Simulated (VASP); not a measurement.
# ZrB2 (P6/mmm) in VASP: further runs, part 2 of 2

VASP 6.6.1. Earlier steps stand in the parts before.

### 4 Relaxation of cell and atoms, PBE

This run uses another cell than the first one, of 11.43 Å³/atom.

Input file INCAR:

```
SYSTEM = ZrB2
PREC = Accurate ; ENCUT = 500
EDIFF = 1E-7 ; ISMEAR = 0
SIGMA = 0.2 ; LREAL = .False.
LASPH = .True. ; NELM = 120
ALGO = Normal ; ISIF = 3
LWAVE = .False. ; LCHARG = .False.
GGA = PE ; IBRION = 2
NSW = 36 ; EDIFFG = -0.08
GGA_COMPAT = .False. ; NELMIN = 4
```

Input file KPOINTS:

```
regular mesh
0
Gamma
  6 6 8
  0 0 0
```

Input file POSCAR:

```
ZrB2
1.0
    4.1072558800      0.0000000000      0.0000000000
   -2.0536279400      3.5569879300      0.0000000000
    0.0000000000      0.0000000000      2.3464360100
Zr B
1 2
Direct
    0.0000000000      0.0000000000      0.0000000000
    0.6666666700      0.3333333300      0.5000000000
    0.3333333300      0.6666666700      0.5000000000
```

Potentials or basis: VASP PAW PBE potentials, release 64 (Zr_sv, B).

Command:

```
cat potpaw_PBE.64/Zr_sv/POTCAR potpaw_PBE.64/B/POTCAR > POTCAR
mpirun -np 1 vasp_std > vasp.out
```

OUTCAR:

```text
SYSTEM = ZrB2
   PREC = Accurate
   ENCUT = 500
   EDIFF = 1E-7
   ISMEAR = 0
   LREAL = .False.
   LASPH = .True.
   NELM = 120
   ISIF = 3
   GGA = PE
   IBRION = 2
   NSW = 36
   EDIFFG = -0.08
   NELMIN = 4

 ion  position               nearest neighbor table
   1  0.000  0.000  0.000-   2 2.65   3 2.65   2 2.65   3 2.65   3 2.65   3 2.65   2 2.65   2 2.65
                             2 2.65   2 2.65   3 2.65   3 2.65
   2  0.667  0.333  0.500-   1 2.65   1 2.65   1 2.65   1 2.65   1 2.65   1 2.65
   3  0.333  0.667  0.500-   1 2.65   1 2.65   1 2.65   1 2.65   1 2.65   1 2.65

  LATTYP: Found a hexagonal cell.
 ALAT       =     4.1072558800
 C/A-ratio  =     0.5712904378

  Lattice vectors:

 A1 = (   4.1072558800,   0.0000000000,   0.0000000000)
[... 686 lines left out ...]

 number of electron      18.0000000 magnetization

------------------------ aborting loop because EDIFF is reached ----------------------------------------
[... 69 lines left out ...]
--------------------------------------- Ionic step       10  -------------------------------------------

 number of electron      18.0000000 magnetization

 Free energy of the ion-electron system (eV)
  ---------------------------------------------------
  ext. energy  EPLUGINS =         0.00000000
  ---------------------------------------------------
  free energy    TOTEN  =       -24.90925800 eV

  energy without entropy =      -24.90280926  energy(sigma->0) =      -24.90603363

 E-fermi :  10.2516     XC(G=0): -12.4479

 val. band max:        9.8934372055   @ k =   0.1667   0.0000   0.3750
 cond. band min:      10.2965461985   @ k =   0.3333   0.1667   0.0000
 fundamental gap:      0.4031089930
 Fermi energy:        10.2516249070

 k-point     1 :       0.0000    0.0000    0.0000
  band No.  band energies     occupation
      1     -38.0654      2.00000
      2     -16.2583      2.00000
      3     -15.7175      2.00000
      4     -15.7175      2.00000
      5      -2.1858      2.00000
      6       7.8075      2.00000
      7       7.8075      2.00000
      8       7.9895      2.00000
      9       8.2864      2.00000
     10      13.9298      0.00000
     11      14.8237      0.00000
     12      14.8237      0.00000
     13      15.5755      0.00000
[... 398 lines left out ...]
  FREE ENERGIE OF THE ION-ELECTRON SYSTEM (eV)
  ---------------------------------------------------
  free  energy   TOTEN  =       -24.9092579950 eV

  energy  without entropy=      -24.9028092632  energy(sigma->0) =      -24.90603363

 reached required accuracy - stopping structural energy minimisation
```

OSZICAR:

```text
N       E                     dE             d eps       ncg     rms          rms(c)
DAV:   1     0.110532835143E+03    0.11053E+03   -0.95238E+03   910   0.132E+03
DAV:   2    -0.143701307604E+02   -0.12490E+03   -0.12166E+03  1075   0.325E+02
DAV:   3    -0.197675522095E+02   -0.53974E+01   -0.52265E+01  1570   0.550E+01
[... 118 lines left out ...]
DAV:   4    -0.249092514586E+02   -0.21419E-04   -0.20918E-04  1124   0.116E-01    0.267E-02
DAV:   5    -0.249092558804E+02   -0.44219E-05   -0.11033E-05  1225   0.306E-02    0.130E-02
DAV:   6    -0.249092581429E+02   -0.22625E-05   -0.16943E-06  1166   0.141E-02    0.226E-03
DAV:   7    -0.249092579662E+02    0.17668E-06   -0.64908E-08   610   0.205E-03    0.976E-04
DAV:   8    -0.249092579950E+02   -0.28835E-07   -0.11892E-08   495   0.962E-04
  10 F= -.24909258E+02 E0= -.24906034E+02  d E =-.172859E-02
```

CONTCAR:

```text
ZrB2
   1.00000000000000
     3.1836197736909475   -0.0000000000000000    0.0000000000000000
    -1.5918098868454738    2.7570955993753965    0.0000000000000000
     0.0000000000000000   -0.0000000000000000    3.5017351222767030
  Zr              B
     1     2
Direct
     1.0000000000000000    1.0000000000000000    1.0000000000000000
     0.6666666699999979    0.3333333300000021    0.5000000000000000
     0.3333333300000021    0.6666666699999979    0.5000000000000000

  0.00000000E+00  0.00000000E+00  0.00000000E+00
  0.00000000E+00  0.00000000E+00  0.00000000E+00
  0.00000000E+00  0.00000000E+00  0.00000000E+00
```

It took 1.7 min on 1 thread of Intel Xeon 8481C, shared host; peak memory 0.16 GiB.

What came out:

```
Free energy                           : -24.9093 eV
Relaxed volume                        : 10.25 Å³/atom
Relaxed cell                          : a = 3.184 Å, b = 3.184 Å, c = 3.502 Å, α = 90.00°, β = 90.00°, γ = 120.00°
Space group after relaxing (to 0.1 Å) : P6/mmm (No. 191)
Energy gained by relaxing             : 1910.4 meV/atom
Ionic steps                           : 10
Pressure after relaxing               : 0.1 GPa
Band gap on the k mesh                : zero (bands 9 and 10 overlap by 0.69 eV)
```

The path:
| step | energy change (eV) | largest force (eV/Å) | pressure (GPa) | volume (Å³) |
| --- | --- | --- | --- | --- |
| 1 | 0.0000 | 0.0000 | 2.18 | 34.28 |
| 2 | -2.4295 | 0.0000 | -12.55 | 34.40 |
| 3 | -4.4624 | 0.0000 | 25.23 | 28.54 |
| 4 | -5.4169 | 0.0000 | -12.38 | 32.54 |
| 5 | -5.6701 | 0.0000 | 0.08 | 30.82 |
| 6 | -5.7124 | 0.0000 | -5.54 | 31.49 |
| 7 | -5.7223 | 0.0000 | -4.46 | 31.35 |
| 8 | -5.6891 | 0.0000 | 10.41 | 29.58 |
| 9 | -5.7296 | 0.0000 | -0.36 | 30.81 |
| 10 | -5.7313 | 0.0000 | 0.13 | 30.74 |

Final structure:
```
Zr B
1.0
     3.18362    0.00000    0.00000
    -1.59181    2.75710    0.00000
     0.00000    0.00000    3.50174
Zr B
1 2
Direct
  0.00000 0.00000 0.00000
  0.66667 0.33333 0.50000
  0.33333 0.66667 0.50000
```

Levels at points of the mesh, in eV from the Fermi level:
```csv
k point,band 5,band 6,band 7,band 8,band 9,band 10,band 11,band 12,band 13
"(0.00, 0.00, 0.00)",-12.44,-2.44,-2.44,-2.26,-1.97,3.68,4.57,4.57,5.32
"(0.50, 0.00, 0.00)",-8.70,-8.24,-3.53,-2.81,-2.41,2.55,2.60,5.13,5.27
"(0.00, 0.00, 0.50)",-10.37,-6.66,-0.75,-0.75,0.48,0.48,1.07,1.07,2.34
"(0.50, 0.00, 0.50)",-9.66,-6.69,-4.40,-3.84,-1.73,4.18,4.29,5.53,6.68
```

Caveat: a cell axis changed by over 15 % at a fixed basis, so the end point is rough.

### 5 Single point, PBE (10.90 Å³/atom)

This run uses another cell than the first one, of 10.90 Å³/atom.

Input file INCAR:

```
SYSTEM = ZrB2
PREC     = Accurate       ! precision mode
ENCUT    = 500            ! plane-wave cutoff, eV
EDIFF    = 1E-6           ! SCF threshold, eV
ISMEAR   = 0              ! smearing method
SIGMA    = 0.1            ! smearing width, eV
LREAL    = .FALSE.        ! projectors in reciprocal space
LASPH    = .TRUE.         ! aspherical terms in the spheres
NELM     = 120            ! most SCF steps
ALGO     = Normal         ! electronic algorithm
ISIF     = 2              ! what is computed and relaxed
LWAVE    = .FALSE.        ! write WAVECAR
LCHARG   = .FALSE.        ! write CHGCAR
GGA      = PE             ! functional
NBANDS   = 16             ! bands
GGA_COMPAT= .FALSE.
```

Input file KPOINTS:

```
Automatic mesh
0
G
  12 12 10
  0 0 0
```

Input file POSCAR:

```
ZrB2
1.0
    3.2282213384      0.0000000000      0.0000000000
   -1.6141106692      2.7957216881      0.0000000000
    0.0000000000      0.0000000000      3.6230977066
Zr B
1 2
Direct
    0.0000000000      0.0000000000      0.5000000000
    0.3333333333      0.6666666667      0.0000000000
    0.6666666667      0.3333333333      0.0000000000
```

Command:

```
cat potpaw_PBE.64/Zr_sv/POTCAR potpaw_PBE.64/B/POTCAR > POTCAR
mpirun -np 1 vasp_std > vasp.out
```

It took 29 s on 1 thread of Intel Xeon 8481C, shared host; peak memory 0.18 GiB.

It converged, with:

```
Free energy            : -24.9079 eV
Pressure               : -12.2 GPa
Band gap on the k mesh : zero (bands 9 and 10 overlap by 1.04 eV)
```

Levels at points of the mesh, in eV from the Fermi level:
| k point | band 5 | band 6 | band 7 | band 8 | band 9 | band 10 | band 11 | band 12 | band 13 | band 14 |
| --- | --- | --- | --- | --- | --- | --- | --- | --- | --- | --- |
| (0.00, 0.00, 0.00) | -12.53 | -2.56 | -2.55 | -2.55 | -2.51 | 3.04 | 3.04 | 3.73 | 3.73 | 4.45 |
| (0.50, 0.00, 0.00) | -8.78 | -8.55 | -3.81 | -3.06 | -2.60 | 2.01 | 2.04 | 4.48 | 4.49 | 6.02 |
| (0.00, 0.00, 0.50) | -10.75 | -6.88 | -1.00 | -1.00 | 0.28 | 0.28 | 0.64 | 0.64 | 1.49 | 4.86 |
| (0.50, 0.00, 0.50) | -9.72 | -7.02 | -4.46 | -4.02 | -2.20 | 3.27 | 3.71 | 4.80 | 5.52 | 5.85 |

Caveat: the cell stands under tension.

### 6 Overview

| task | spin | cell | k mesh | smearing | gap on the mesh (eV) | pressure (GPa) |
| --- | --- | --- | --- | --- | --- | --- |
| single point | collinear | a = 3.171, b = 3.171, c = 3.539 Å, angles 90.0, 90.0, 120.0°, 3 atoms | 6 × 6 × 6 | gaussian 0.1 eV | none | 0.6 |
| single point | off | a = 3.200, b = 3.200, c = 3.583 Å, angles 90.0, 90.0, 120.0°, 3 atoms | 12 × 12 × 10 | gaussian 0.1 eV | none | -6.5 |
| relaxation of cell and atoms | off | relaxed from a = 4.107, b = 4.107, c = 2.346 Å, angles 90.0, 90.0, 120.0°, 3 atoms | 6 × 6 × 8 | gaussian 0.2 eV | none | 0.1 |
| single point | off | a = 3.228, b = 3.228, c = 3.623 Å, angles 90.0, 90.0, 120.0°, 3 atoms | 12 × 12 × 10 | gaussian 0.1 eV | none | -12.2 |

Alike in all rows: level PBE; potentials or basis VASP PAW PBE potentials, release 64 (Zr_sv, B); cutoff (eV) 500.

Caveats: some runs use coarse meshes; the cell stands under tension (at least some runs); a cell axis changed by over 15 % at a fixed basis, so the end point is rough (at least some runs).

Absolute energies hang on the potentials; compare differences alone.

The gap in the log of VASP goes by the Fermi energy; the results here count the filled bands.